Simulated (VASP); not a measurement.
Write the native input for VASP 6.6.1 that does the following.

```yaml
Task: relaxation of cell and atoms
Functional: BLYP
Dispersion: D4
Potentials_or_basis: VASP PAW PBE potentials, release 64 (Ta_pv, C)
Cutoff: 600 eV
k_mesh: 10 × 10 × 10
Occupations: fermi-dirac, width 0.05 eV
Spin: no spin polarisation
Dipole_correction: no
Further_INCAR_settings: ALGO = Normal; EDIFF = 1e-07; IBRION = 2; EDIFFG = -0.01; NSW = 60; ISIF = 3
```

The structure of TaC lies in POSCAR:

```
TaC
1.0
    0.0000000000      2.2230000000      2.2230000000
    2.2230000000      0.0000000000      2.2230000000
    2.2230000000      2.2230000000      0.0000000000
Ta C
1 1
Direct
    0.0000000000      0.0000000000      0.0000000000
    0.5000000000      0.5000000000      0.5000000000
```

One way to write it, as run:

INCAR

```
SYSTEM = TaC
AGGAC = 1.0 ; AGGAX = 1.0
ALDAC = 0.0 ; ALDAX = 1.0
ALGO = Normal ; EDIFF = 1E-7
EDIFFG = -0.01 ; ENCUT = 600
GGA = B5 ; GGA_COMPAT = .FALSE.
IBRION = 2 ; ISIF = 3
ISMEAR = -1 ; IVDW = 13
LASPH = .TRUE. ; LCHARG = .FALSE.
LREAL = .FALSE. ; LWAVE = .FALSE.
NELM = 120 ; NELMIN = 4
NSW = 60 ; PREC = Accurate
SIGMA = 0.05 ; VDW_A1 = 0.44488865
VDW_A2 = 4.0933009 ; VDW_S6 = 1.0
VDW_S8 = 2.34076671
```

KPOINTS

```
k-points
0
G
  10 10 10
  0 0 0
```

Potentials or basis: VASP PAW PBE potentials, release 64 (Ta_pv, C).

Launch:

```console
$ cat potpaw_PBE.64/Ta_pv/POTCAR potpaw_PBE.64/C/POTCAR > POTCAR
$ mpirun -np 1 vasp_std > vasp.out
```

It gave:

```json
{
  "Relaxed volume": "11.33 Å³/atom",
  "Relaxed cell": "a = 3.177 Å, b = 3.177 Å, c = 3.177 Å, α = 60.00°, β = 60.00°, γ = 60.00°",
  "Space group after relaxing (to 0.1 Å)": "Fm-3m (No. 225)",
  "Energy gained by relaxing": "11.1 meV/atom",
  "Ionic steps": "4",
  "Pressure after relaxing": "0.0 GPa",
  "Band gap on the k mesh": "zero (an odd number of electrons rules out a gap without spin polarisation)",
  "Dispersion energy per atom": "-0.547 eV"
}
```

Caveat: the PAW data sets were made with another functional, which shifts forces and pressure a little; spin-orbit coupling is left out, which moves the levels of the heavy elements; an odd number of electrons without spin polarisation forces a metal; a magnetic or distorted state may lie lower.

Wall time 2.1 min on 1 thread of Intel Xeon 8259CL, with other jobs on the host, peak memory 0.14 GiB.
